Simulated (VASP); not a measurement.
# Ag4Pd3 in VASP: notebook, part 2 of 2

VASP 6.6.1. Earlier steps stand in the parts before.

**3. Single point, PBE**

INCAR reads:

```
ALGO = Normal
EDIFF = 1E-6
ENCUT = 400
GGA = PE
GGA_COMPAT = False
ISIF = 2
ISMEAR = -1
LASPH = True
LCHARG = False
LREAL = False
LWAVE = False
NBANDS = 46
NELM = 120
NELMDL = -8
PREC = Accurate
SIGMA = 0.05
```

KPOINTS reads:

```
k-points
0
Gamma
  11 11 1
```

POSCAR reads:

```
Ag4Pd3
1.0
    2.8140808407      0.0000000000      0.0000000000
   -1.4070404203      2.4370654964      0.0000000000
    0.0000000000      0.0000000000     29.0369724300
Ag Pd
4 3
Direct
    0.0000000000      0.0000000000      0.2582913910
    0.0000000000      0.0000000000      0.4194304637
    0.0000000000      0.0000000000      0.5805695363
    0.0000000000      0.0000000000      0.7417086090
    0.6666666700      0.3333333400      0.3388609273
    0.6666666700      0.3333333400      0.5000000000
    0.6666666700      0.3333333400      0.6611390727
```

Potentials or basis: VASP PAW PBE potentials, release 64 (Ag, Pd).

Command:

```console
cat potpaw_PBE.64/Ag/POTCAR potpaw_PBE.64/Pd/POTCAR > POTCAR
mpirun -np 1 vasp_std > vasp.out
```

OUTCAR:

```text
EDIFF = 1E-6
   ENCUT = 400
   GGA = PE
   ISIF = 2
   ISMEAR = -1
   LASPH = True
   LREAL = False
   NELM = 120
   NELMDL = -8
   PREC = Accurate

 ion  position               nearest neighbor table
   1  0.000  0.000  0.258-   5 2.85   5 2.85   5 2.85
   2  0.000  0.000  0.419-   6 2.85   5 2.85   6 2.85   6 2.85   5 2.85   5 2.85
   3  0.000  0.000  0.581-   6 2.85   7 2.85   6 2.85   6 2.85   7 2.85   7 2.85
   4  0.000  0.000  0.742-   7 2.85   7 2.85   7 2.85
   5  0.667  0.333  0.339-   1 2.85   2 2.85   1 2.85   1 2.85   2 2.85   2 2.85
   6  0.667  0.333  0.500-   2 2.85   3 2.85   2 2.85   3 2.85   2 2.85   3 2.85
   7  0.667  0.333  0.661-   4 2.85   3 2.85   4 2.85   4 2.85   3 2.85   3 2.85

  LATTYP: Found a hexagonal cell.
 ALAT       =     2.8140808407
 C/A-ratio  =    10.3184570998

  Lattice vectors:

 A1 = (   2.8140808407,   0.0000000000,   0.0000000000)
 A2 = (  -1.4070404203,   2.4370654964,   0.0000000000)
 A3 = (   0.0000000000,   0.0000000000,  29.0369724300)

Analysis of symmetry for initial positions (statically):
=====================================================================
 Subroutine PRICEL returns:
 Original cell was already a primitive cell.

 Routine SETGRP: Setting up the symmetry group for a
 hexagonal supercell.

 Subroutine GETGRP returns: Found 12 space group operations
 (whereof 12 operations were pure point group operations)
 out of a pool of 24 trial point group operations.

The static configuration has the point symmetry D_3h.

Analysis of symmetry for dynamics (positions and initial velocities):
=====================================================================
 Subroutine PRICEL returns:
 Original cell was already a primitive cell.

 Routine SETGRP: Setting up the symmetry group for a
 hexagonal supercell.

 Subroutine GETGRP returns: Found 12 space group operations
 (whereof 12 operations were pure point group operations)
 out of a pool of 24 trial point group operations.

The dynamic configuration has the point symmetry D_3h.

 Subroutine INISYM returns: Found 12 space group operations
 (whereof 12 operations are pure point group operations),
 and found     1 'primitive' translations

----------------------------------------------------------------------------------------

                                     Primitive cell

  volume of cell :     199.1384

  direct lattice vectors                    reciprocal lattice vectors
     2.814080841  0.000000000  0.000000000     0.355355818  0.205164777  0.000000000
    -1.407040420  2.437065496  0.000000000     0.000000000  0.410329555  0.000000000
     0.000000000  0.000000000 29.036972430     0.000000000  0.000000000  0.034438852

  length of vectors
     2.814080841  2.814080841 29.036972430     0.410329555  0.410329555  0.034438852

  position of ions in fractional coordinates (direct lattice)
     0.000000000  0.000000000  0.258291391
     0.000000000  0.000000000  0.419430464
     0.000000000  0.000000000  0.580569536
     0.000000000  0.000000000  0.741708609
[... 35 lines left out ...]
 Subroutine IBZKPT returns following result:
 ===========================================

 Found     16 irreducible k-points:

 Following reciprocal coordinates:
            Coordinates               Weight
  0.000000  0.000000  0.000000      1.000000
  0.090909  0.000000  0.000000      6.000000
  0.181818  0.000000  0.000000      6.000000
  0.272727  0.000000  0.000000      6.000000
  0.363636  0.000000  0.000000      6.000000
  0.454545  0.000000  0.000000      6.000000
[... 8 lines left out ...]
  0.272727  0.272727  0.000000      6.000000
  0.363636  0.272727  0.000000      6.000000
   k-points           NKPTS =     16   k-points in BZ     NKDIM =     16   number of bands    NBANDS=     46
   number of dos      NEDOS =    301   number of ions     NIONS =      7
   total plane-waves  NPLWV =  62208
   dimension x,y,z NGX =    18 NGY =   18 NGZ =  192
   dimension x,y,z NGXF=    36 NGYF=   36 NGZF=  384
   ions per type =               4   3
   NGX,Y,Z   is equivalent  to a cutoff of  10.63, 10.63, 10.99 a.u.
   NGXF,Y,Z  is equivalent  to a cutoff of  21.27, 21.27, 21.99 a.u.
 SYSTEM =  unknown system
   PREC   = accura    normal or accurate (medium, high low for compatibility)
   ISTART =      0    job   : 0-new  1-cont  2-samecut
   ICHARG =      2    charge: 1-file 2-atom 10-const
   ISPIN  =      1    spin polarized calculation?
   LNONCOLLINEAR =      F non collinear calculations
   LSORBIT =      F    spin-orbit coupling
   LASPH  =      T    aspherical Exc in radial PAW
   ENCUT  =  400.0 eV  29.40 Ry    5.42 a.u.   4.59  4.59 47.35*2*pi/ulx,y,z
   NELM   =    120;   NELMIN=  2; NELMDL= -8     # of ELM steps
   EDIFF  = 0.1E-05   stopping-criterion for ELM
   LREAL  =      F    real-space projection
   EDIFFG = 0.1E-04   stopping-criterion for IOM
   NSW    =      0    number of steps for IOM
   IBRION =     -1    ionic relax: 0-MD 1-quasi-New 2-CG
   NFREE  =      0    steps in history (QN), initial steepest desc. (CG)
   ISIF   =      2    stress and relaxation
   ISYM   =      2    0-nonsym 1-usesym 2-fastsym
   POTIM  = 0.5000    time-step for ionic-motion
   TEBEG  =    0.0;   TEEND  =   0.0 temperature during run
   PSTRESS=    0.0 pullay stress
   NELECT =      74.0000    total number of electrons
   NUPDOWN=      -1.0000    fix difference up-down
   EMIN   =  10.00;   EMAX   =-10.00  energy-range for DOS
   EFERMI =   0.00;   METHOD = LEGACY
   ISMEAR =    -1;   SIGMA  =   0.05  broadening in eV -4-tet -1-fermi 0-gaus
   EFERMI_NEDOS =   21; number of points for ismear=-14 and -15
   IALGO  =     38    algorithm
   IMIX   =      4    mixing-type and parameters
     AMIX     =   0.40;   BMIX     =  1.00
     AMIX_MAG =   1.60;   BMIX_MAG =  1.00
  volume/ion in A,a.u.               =      28.45       191.98
  Fermi-wavevector in a.u.,A,eV,Ry     =   1.176974  2.224159 18.847727  1.385269
  Thomas-Fermi vector in A             =   2.313329
   LORBIT       =      0    0 simple, 1 ext, 2 COOP (PROOUT), +10 PAW based schemes
   GGA     = PE    functional components
   LHFCALC =     F    Hartree Fock is set to
   AEXX    =    0.0000 exact exchange contribution
   IVDW    =     0    specifies the selected vdW correction
   LEPSILON=     F    determine dielectric tensor
   LRPA    =     F    only Hartree local field effects (RPA)
 non-spin polarized calculation
  energy-cutoff  :      400.00
  volume of cell :      199.14
 maximum number of plane-waves:      3672
   NGX =  9   NGY =  9   NGZ = 95

 number of electron      73.9999970 magnetization

 Free energy of the ion-electron system (eV)
  ---------------------------------------------------
  ext. energy  EPLUGINS =         0.00000000
  ---------------------------------------------------
  free energy    TOTEN  =       -26.18910813 eV

  energy without entropy =      -26.16203327  energy(sigma->0) =      -26.17557070

 E-fermi :   2.8916     XC(G=0):  -7.6930

 val. band max:        2.8660399309   @ k =   0.2727   0.0909   0.0000
 cond. band min:       2.8947664523   @ k =   0.1818   0.1818   0.0000
 fundamental gap:      0.0287265215
 Fermi energy:         2.8916061911

 k-point     1 :       0.0000    0.0000    0.0000
  band No.  band energies     occupation
      1      -4.1117      2.00000
      2      -3.7681      2.00000
      3      -3.3395      2.00000
      4      -3.1995      2.00000
      5      -2.7226      2.00000
      6      -2.6255      2.00000
[... 773 lines left out ...]
     45       9.5816      0.00000
     46       9.8210      0.00000

------------------------ aborting loop because EDIFF is reached ----------------------------------------

  FORCE on cell =-STRESS in cart. coord.  units (eV):
  Direction    XX          YY          ZZ          XY          YZ          ZX
  --------------------------------------------------------------------------------------
  -------------------------------------------------------------------------------------
  Total        1.7114625      1.7114625      1.1135932      0.0000000      0.0000000     -0.0000000
  in kB       13.7696492     13.7696492      8.9594641      0.0000000      0.0000000     -0.0000000
  external PRESSURE =      12.1662542 kB  Pullay stress =       0.0000000 kB

 VOLUME and BASIS-vectors are now :
 -----------------------------------------------------------------------------
  energy-cutoff  :      400.00
  volume of cell :      199.14
      direct lattice vectors                 reciprocal lattice vectors
     2.814080841  0.000000000  0.000000000     0.355355818  0.205164777  0.000000000
    -1.407040420  2.437065496  0.000000000     0.000000000  0.410329555  0.000000000
     0.000000000  0.000000000 29.036972430     0.000000000  0.000000000  0.034438852

 POSITION                                       TOTAL-FORCE (eV/Angst)
 -----------------------------------------------------------------------------------
      0.00000      0.00000      7.50000        -0.000000     -0.000000     -0.066253
      0.00000      0.00000     12.17899         0.000000     -0.000000      0.018383
      0.00000      0.00000     16.85798         0.000000     -0.000000     -0.018383
      0.00000      0.00000     21.53697        -0.000000     -0.000000      0.066253
      1.40704      0.81236      9.83950         0.000000      0.000000     -0.066699
      1.40704      0.81236     14.51849         0.000000     -0.000000      0.000000
      1.40704      0.81236     19.19748        -0.000000      0.000000      0.066699
 -----------------------------------------------------------------------------------
    total drift:                               -0.000000     -0.000011      0.000000

  FREE ENERGIE OF THE ION-ELECTRON SYSTEM (eV)
  ---------------------------------------------------
  free  energy   TOTEN  =       -26.1891081320 eV

  energy  without entropy=      -26.1620332686  energy(sigma->0) =      -26.17557070
```

Wall time 2.7 min (1 thread of Intel Xeon (Emerald Rapids), shared host); peak memory 0.27 GiB.

Results:

```yaml
Free_energy: -26.1891 eV
Largest_force: 0.067 eV/Å
Band_gap_on_the_k_mesh: zero (bands 37 and 38 overlap by 5.08 eV)
```

Forces in eV/Å, atoms in the order of the input:
```
Ag   0.000  0.000 -0.066
Ag   0.000  0.000  0.018
Ag   0.000  0.000 -0.018
Ag   0.000  0.000  0.066
Pd   0.000  0.000 -0.067
Pd   0.000  0.000  0.000
Pd   0.000  0.000  0.067
```

Caveat: there is no dipole correction, which matters where the two faces differ.

**4. Single point, PBE**

INCAR reads:

```
PREC = Accurate
ENCUT = 400
EDIFF = 1E-6
ISMEAR = -1
SIGMA = 0.05
LREAL = False
LASPH = True
NELM = 120
ALGO = Normal
ISIF = 2
LWAVE = False
LCHARG = False
LDIPOL = True
IDIPOL = 3
DIPOL = 0.5 0.5 0.500
GGA = PE
NBANDS = 46
GGA_COMPAT = False
NELMDL = -8
```

KPOINTS reads:

```
Automatic mesh
0
Gamma
  11 11 1
```

POSCAR is that of step 3.

Command:

```console
cat potpaw_PBE.64/Ag/POTCAR potpaw_PBE.64/Pd/POTCAR > POTCAR
mpirun -np 1 vasp_std > vasp.out
```

Wall time 4.1 min (1 thread of Intel Xeon 8481C, shared host); peak memory 0.27 GiB.

The run converged. Its results:

```
Free energy            : -26.1891 eV
Largest force          : 0.067 eV/Å
Band gap on the k mesh : zero (bands 37 and 38 overlap by 5.08 eV)
```

Forces on the atoms (eV/Å):
```
Ag   0.000  0.000 -0.066
Ag   0.000  0.000  0.018
Ag   0.000  0.000 -0.018
Ag   0.000  0.000  0.066
Pd   0.000  0.000 -0.067
Pd   0.000  0.000  0.000
Pd   0.000  0.000  0.067
```

Levels at points of the mesh, in eV from the Fermi level:
| k point | band 36 | band 37 | band 38 | band 39 | band 40 | band 41 |
| --- | --- | --- | --- | --- | --- | --- |
| (0.00, 0.00, 0.00) | -0.64 | -0.64 | -0.63 | -0.63 | -0.60 | -0.60 |

The gap in the log of VASP goes by the Fermi energy; the results here count the filled bands.